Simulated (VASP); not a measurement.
# LiNbO3 (R-3c) in VASP: further runs

Runs on LiNbO3. Level: PBE. Tasks: single point.

All numbers are computed with VASP 6.6.1; they aren't measurements. Logs are shortened: lines on timing, memory, paths and dates and some standing lists are left out, and cuts for length are marked.

### Step 1. The cell of the first run

The structure is trigonal, space group R-3c (No. 167). Conventional cell: a = 5.467 Å, b = 5.467 Å, c = 13.106 Å, α = 90.00°, β = 90.00°, γ = 120.00°. Li (site symmetry 32) has 9 O at 2.08 to 2.77 Å within 2.8 Å. Within 2.7 Å of Nb (site symmetry -3) lie 6 O at 2.03 Å. Within 2.8 Å of O (site symmetry 2) lie 2 Nb at 2.03 Å and 3 Li at 2.08 to 2.77 Å and 4 O at 2.77 Å.

### Step 2. Single point, PBE

INCAR reads:

```
PREC     = Accurate       # precision mode
ENCUT    = 520            # plane-wave cutoff, eV
EDIFF    = 1E-6           # SCF threshold, eV
ISMEAR   = 0              # smearing method
SIGMA    = 0.05           # smearing width, eV
LREAL    = False          # projectors in reciprocal space
LASPH    = True           # aspherical terms in the spheres
NELM     = 80             # most SCF steps
ALGO     = Normal         # electronic algorithm
ISIF     = 2              # what is computed and relaxed
LWAVE    = False          # write WAVECAR
LCHARG   = False          # write CHGCAR
GGA      = PE             # functional
NBANDS   = 45             # bands
```

KPOINTS reads:

```
regular mesh
0
Gamma
  6 6 6
```

POSCAR reads:

```
LiNbO3
1.0
    2.7334000000      1.5781292259      4.3685666666
   -2.7334000000      1.5781292259      4.3685666666
    0.0000000000     -3.1562584515      4.3685666667
Li Nb O
2 2 6
Direct
    0.2500000000      0.2500000000      0.2500000000
    0.7500000000      0.7500000000      0.7500000000
    0.0000000000      0.0000000000      0.0000000000
    0.5000000000      0.5000000000      0.5000000000
    0.1303353734      0.3696646266      0.7500000000
    0.7500000000      0.1303353734      0.3696646266
    0.3696646266      0.7500000000      0.1303353734
    0.8696646266      0.6303353734      0.2500000000
    0.2500000000      0.8696646266      0.6303353734
    0.6303353734      0.2500000000      0.8696646266
```

Potentials or basis: VASP PAW PBE potentials, release 64 (Li_sv, Nb_sv, O).

The run is started by

```
cat potpaw_PBE.64/Li_sv/POTCAR potpaw_PBE.64/Nb_sv/POTCAR potpaw_PBE.64/O/POTCAR > POTCAR
mpirun -np 1 vasp_std > vasp.out
```

OUTCAR:

```text
PREC = Accurate
   ENCUT = 520
   EDIFF = 1E-6
   ISMEAR = 0
   LREAL = False
   LASPH = True
   NELM = 80
   ISIF = 2
   GGA = PE

 ion  position               nearest neighbor table
   1  0.250  0.250  0.250-   9 2.08  10 2.08   8 2.08
   2  0.750  0.750  0.750-   6 2.08   7 2.08   5 2.08
   3  0.000  0.000  0.000-   6 2.03   9 2.03   8 2.03   5 2.03   7 2.03  10 2.03
   4  0.500  0.500  0.500-   7 2.03  10 2.03   8 2.03   5 2.03   9 2.03   6 2.03
   5  0.130  0.370  0.750-   3 2.03   4 2.03   2 2.08
   6  0.750  0.130  0.370-   3 2.03   4 2.03   2 2.08
   7  0.370  0.750  0.130-   4 2.03   3 2.03   2 2.08
   8  0.870  0.630  0.250-   3 2.03   4 2.03   1 2.08
   9  0.250  0.870  0.630-   3 2.03   4 2.03   1 2.08
  10  0.630  0.250  0.870-   4 2.03   3 2.03   1 2.08

  LATTYP: Found a trigonal (rhomboedric) cell.
 ALAT       =     5.3894658487
 COS(alpha) =     0.4855479203

  Lattice vectors:

 A1 = (   2.7334000000,   1.5781292259,   4.3685666666)
 A2 = (  -2.7334000000,   1.5781292259,   4.3685666666)
 A3 = (   0.0000000000,  -3.1562584515,   4.3685666667)

Analysis of symmetry for initial positions (statically):
=====================================================================
 Subroutine PRICEL returns:
 Original cell was already a primitive cell.

 Routine SETGRP: Setting up the symmetry group for a
 trigonal (rhombohedral) supercell.

 Subroutine GETGRP returns: Found 12 space group operations
 (whereof  6 operations were pure point group operations)
 out of a pool of 12 trial point group operations.

The static configuration has the point symmetry S_6 .
 The point group associated with its full space group is D_3d.

Analysis of symmetry for dynamics (positions and initial velocities):
=====================================================================
 Subroutine PRICEL returns:
 Original cell was already a primitive cell.

 Routine SETGRP: Setting up the symmetry group for a
 trigonal (rhombohedral) supercell.

 Subroutine GETGRP returns: Found 12 space group operations
 (whereof  6 operations were pure point group operations)
 out of a pool of 12 trial point group operations.

The dynamic configuration has the point symmetry S_6 .
 The point group associated with its full space group is D_3d.

 Subroutine INISYM returns: Found 12 space group operations
[... 118 lines left out ...]
   NFREE  =      0    steps in history (QN), initial steepest desc. (CG)
   ISIF   =      2    stress and relaxation
   ISYM   =      2    0-nonsym 1-usesym 2-fastsym
   POTIM  = 0.5000    time-step for ionic-motion
   TEBEG  =    0.0;   TEEND  =   0.0 temperature during run
   PSTRESS=    0.0 pullay stress
   NELECT =      68.0000    total number of electrons
   NUPDOWN=      -1.0000    fix difference up-down
   EMIN   =  10.00;   EMAX   =-10.00  energy-range for DOS
   EFERMI =   0.00;   METHOD = LEGACY
   ISMEAR =     0;   SIGMA  =   0.05  broadening in eV -4-tet -1-fermi 0-gaus
   EFERMI_NEDOS =   21; number of points for ismear=-14 and -15
   IALGO  =     38    algorithm
   IMIX   =      4    mixing-type and parameters
     AMIX     =   0.40;   BMIX     =  1.00
     AMIX_MAG =   1.60;   BMIX_MAG =  1.00
  volume/ion in A,a.u.               =      11.31        76.30
  Fermi-wavevector in a.u.,A,eV,Ry     =   1.381866  2.611347 25.981040  1.909553
  Thomas-Fermi vector in A             =   2.506610
   LORBIT       =      0    0 simple, 1 ext, 2 COOP (PROOUT), +10 PAW based schemes
   GGA     = PE    functional components
   LHFCALC =     F    Hartree Fock is set to
   AEXX    =    0.0000 exact exchange contribution
   IVDW    =     0    specifies the selected vdW correction
   LEPSILON=     F    determine dielectric tensor
   LRPA    =     F    only Hartree local field effects (RPA)
 non-spin polarized calculation
 Gauss-broadening in eV      SIGMA  =   0.05
  energy-cutoff  :      520.00
  volume of cell :      113.07
 maximum number of plane-waves:      3058
   NGX = 21   NGY = 21   NGZ = 21

 number of electron      67.9999988 magnetization

 Free energy of the ion-electron system (eV)
  ---------------------------------------------------
  ext. energy  EPLUGINS =         0.00000000
  ---------------------------------------------------
  free energy    TOTEN  =       -79.26563999 eV

  energy without entropy =      -79.26563999  energy(sigma->0) =      -79.26563999

 E-fermi :   3.7592     XC(G=0): -10.5130

 val. band max:        3.3767196133   @ k =   0.0000   0.0000   0.0000
 cond. band min:       5.4997743138   @ k =   0.0000   0.0000   0.0000
 fundamental gap:      2.1230547005
 Fermi energy:         3.7591708122

 k-point     1 :       0.0000    0.0000    0.0000
  band No.  band energies     occupation
      1     -51.4868      2.00000
      2     -51.4755      2.00000
      3     -40.0017      2.00000
      4     -40.0003      2.00000
      5     -27.6134      2.00000
      6     -27.6123      2.00000
[... 1141 lines left out ...]
     44      12.5339      0.00000
     45      12.9672      0.00000

 [... further k-points ...]

------------------------ aborting loop because EDIFF is reached ----------------------------------------

  FORCE on cell =-STRESS in cart. coord.  units (eV):
  Direction    XX          YY          ZZ          XY          YZ          ZX
  --------------------------------------------------------------------------------------
  -------------------------------------------------------------------------------------
  Total       -9.9477789     -9.9477789      1.2075215      0.0000000      0.0000000     -0.0000000
  in kB     -140.9615729   -140.9615729     17.1107676      0.0000000      0.0000000     -0.0000000
  external PRESSURE =     -88.2707927 kB  Pullay stress =       0.0000000 kB

 VOLUME and BASIS-vectors are now :
 -----------------------------------------------------------------------------
  energy-cutoff  :      520.00
  volume of cell :      113.07
      direct lattice vectors                 reciprocal lattice vectors
     2.733400000  1.578129226  4.368566667     0.182922368  0.105610278  0.076302677
    -2.733400000  1.578129226  4.368566667    -0.182922368  0.105610278  0.076302677
     0.000000000 -3.156258451  4.368566667     0.000000000 -0.211220557  0.076302677

 POSITION                                       TOTAL-FORCE (eV/Angst)
 -----------------------------------------------------------------------------------
      0.00000      0.00000      3.27642        -0.000000      0.000000     -0.000000
      0.00000      0.00000      9.82927        -0.000000      0.000000     -0.000000
      0.00000      0.00000      0.00000        -0.000000      0.000000     -0.000000
      0.00000      0.00000      6.55285        -0.000000      0.000000     -0.000000
     -0.65418     -1.57813      5.46071         0.477490      0.000000      0.000000
      1.69379      0.22253      5.46071        -0.238745      0.413518     -0.000000
     -1.03961      1.35560      5.46071        -0.238745     -0.413518      0.000000
      0.65418      1.57813      7.64499        -0.477490      0.000000      0.000000
     -1.69379     -0.22253      7.64499         0.238745     -0.413518      0.000000
      1.03961     -1.35560      7.64499         0.238745      0.413518     -0.000000
 -----------------------------------------------------------------------------------
    total drift:                               -0.000000      0.000000     -0.000000

  FREE ENERGIE OF THE ION-ELECTRON SYSTEM (eV)
  ---------------------------------------------------
  free  energy   TOTEN  =       -79.2656399945 eV

  energy  without entropy=      -79.2656399945  energy(sigma->0) =      -79.26563999
```

stdout:

```text
POSCAR found type information on POSCAR LiNbO
 POSCAR found :  3 types and      10 ions
 scaLAPACK will be used
 LDA part: xc-table for (Slater+PW92), standard interpolation
 POSCAR, INCAR and KPOINTS ok, starting setup
 FFT: planning ... GRIDC
 FFT: planning ... GRID_SOFT
 FFT: planning ... GRID
 WAVECAR not read
 entering main loop
```

Run time: 82 s. Hardware: 1 thread of Intel Xeon 6975P-C (Granite Rapids), shared host; peak memory 0.3 GiB.

Results:

| Quantity | Value |
| --- | --- |
| Free energy | -79.2656 eV |
| Largest force | 0.477 eV/Å |
| Band gap on the k mesh | 2.12 eV |

Forces on the atoms (eV/Å):
```
Li   0.000  0.000  0.000
Li   0.000  0.000  0.000
Nb   0.000  0.000  0.000
Nb   0.000  0.000  0.000
O    0.477  0.000  0.000
O   -0.239  0.414  0.000
O   -0.239 -0.414  0.000
O   -0.477  0.000  0.000
O    0.239 -0.414  0.000
O    0.239  0.414  0.000
```

Caveat: the cutoff is under 1.25 times the usual one of these potentials, so pressure, stress and relaxed cells hold a basis-set (Pulay) error.

(Continued in part 2 of 2.)
